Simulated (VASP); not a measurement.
Set up this calculation in VASP 6.6.1, as the native input.

```
Task                   : single point
Functional             : PBEsol
Potentials or basis    : VASP PAW PBE potentials, release 64 (Rh_pv)
Cutoff                 : 520 eV
k mesh                 : 11 × 11 × 6
Occupations            : fermi-dirac, width 0.05 eV
Spin                   : no spin polarisation
Dipole correction      : no
Further INCAR settings : ALGO = Normal; EDIFF = 1e-07; NBANDS = 22
```

The structure of Rh lies in POSCAR:

```
Rh
1.0
    2.6569966160      0.0000000000      0.0000000000
   -1.3284983080      2.3010265672      0.0000000000
    0.0000000000      0.0000000000      4.2967600995
Rh
2
Direct
    0.3333333333      0.6666666667      0.2500000000
    0.6666666667      0.3333333333      0.7500000000
```

This isn't the form of Rh at room conditions, which is fcc.

One way to write it, as run:

INCAR

```
PREC = Accurate ; ENCUT = 520
EDIFF = 1E-7 ; ISMEAR = -1
SIGMA = 0.05 ; LREAL = F
LASPH = T ; NELM = 100
ALGO = Normal ; ISIF = 2
LWAVE = F ; LCHARG = F
GGA = PS ; NBANDS = 22
```

KPOINTS

```
Automatic mesh
0
Gamma
  11 11 6
```

Potentials or basis: VASP PAW PBE potentials, release 64 (Rh_pv).

Launch:

```bash
$ cat potpaw_PBE.64/Rh_pv/POTCAR > POTCAR
$ mpirun -np 1 vasp_std > vasp.out
```

Results of the run:

```
Pressure               : 9.9 GPa
Band gap on the k mesh : zero (bands 15 and 16 overlap by 2.57 eV)
```

Caveat: the cell stands under pressure; the PAW data sets were made with another functional, which shifts forces and pressure a little.

Wall time 16 s on 1 thread of Intel(R) Xeon(R) Platinum 8559C (Emerald Rapids), on a shared host, peak memory 0.15 GiB.
